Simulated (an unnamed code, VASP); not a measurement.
# Ta2N: VASP beside the unnamed code

The input INCAR:

```
SYSTEM = Ta2N
PREC     = Accurate       ! precision mode
ENCUT    = 520            ! plane-wave cutoff, eV
EDIFF    = 1E-6           ! SCF threshold, eV
ISMEAR   = 0              ! smearing method
SIGMA    = 0.1            ! smearing width, eV
LREAL    = .FALSE.        ! projectors in reciprocal space
LASPH    = .TRUE.         ! aspherical terms in the spheres
NELM     = 100            ! most SCF steps
ALGO     = Normal         ! electronic algorithm
ISIF     = 2              ! what is computed and relaxed
LWAVE    = .FALSE.        ! write WAVECAR
LCHARG   = .FALSE.        ! write CHGCAR
GGA      = PE             ! functional
NBANDS   = 20             ! bands
```

KPOINTS

```
regular mesh
0
G
  15 15 10
  0 0 0
```

The input POSCAR:

```
Ta2N
1.0
    3.2665434786      0.0000000000      0.0000000000
   -1.6332717393      2.8289096349      0.0000000000
    0.0000000000      0.0000000000      4.8180745902
Ta N
2 1
Direct
    0.6666666700      0.3333333300      0.7830133796
    0.3333333300      0.6666666700      0.2169866204
    0.0000000000      0.0000000000      0.0000000000
```

Input for the unnamed code:

```yaml
crystal:
  lattice:
    - [3.2665434786, 0.0, 0.0]
    - [-1.6332717393, 2.8289096349, 0.0]
    - [0.0, 0.0, 4.8180745902]
  atoms:
    - { symbol: Ta, position: [0.66666667, 0.33333333, 0.7830133796] }
    - { symbol: Ta, position: [0.33333333, 0.66666667, 0.2169866204] }
    - { symbol: "N", position: [0.0, 0.0, 0.0] }
basis:
  ecutwfc: 420
kpoints:
  mp_grid: { grid: [15, 15, 10] }
hamiltonian:
  xc: pbe
scf:
  occupations: { method: gaussian, width: 0.1 }
output:
  forces: true
  stress: true
  eigenvalues: true
  populations: true
```

Alike in both runs: task single point; functional PBE; k mesh 15 × 15 × 10; occupations gaussian, width 0.1 eV; no spin polarisation.

```csv
,VASP,unnamed code
version,VASP 6.6.1,unnamed code
potentials or method,"VASP PAW PBE potentials, release 64 (Ta_pv, N)","scalar-relativistic, plane waves, PAW"
plane-wave cutoff (eV),520,420
valence electrons in the cell,27,31
```

```tsv
	VASP	unnamed code	unnamed code less VASP
gap on the k mesh at the Fermi level (eV)	none	none	-
pressure (GPa)	-6.2	-6.6	-0.45
traceless stress, the component that is largest in VASP (GPa)	2.68	2.76	+0.084
rms of the force components (eV/Å)	1.442	1.423	-0.0191
```

Atom by atom the forces differ by 0.019 eV/Å (rms over components). A gap of «none» marks a metal or a gap that the smearing closes. The functional is the same, so the differences come from potentials, cutoffs and numerics. VASP's potentials hold 27 valence electrons a cell and the unnamed code's 31, so a difference there can come from the potentials and not from the codes.

Neither program's run includes spin-orbit coupling.

How long it took:

- unnamed code: 26 s of wall time on 1 thread (processor not recorded), started by `dft run input.yaml --threads 1 --pin off --max-ram 1331MiB --backend cpu --events-out ev --progress --plain --runs-dir out`.

Each time is that of a single run on a host shared with other jobs, which can slow it. A run may also have computed things that aren't shown. The unnamed code was a development build. These times show the scale of the cost.
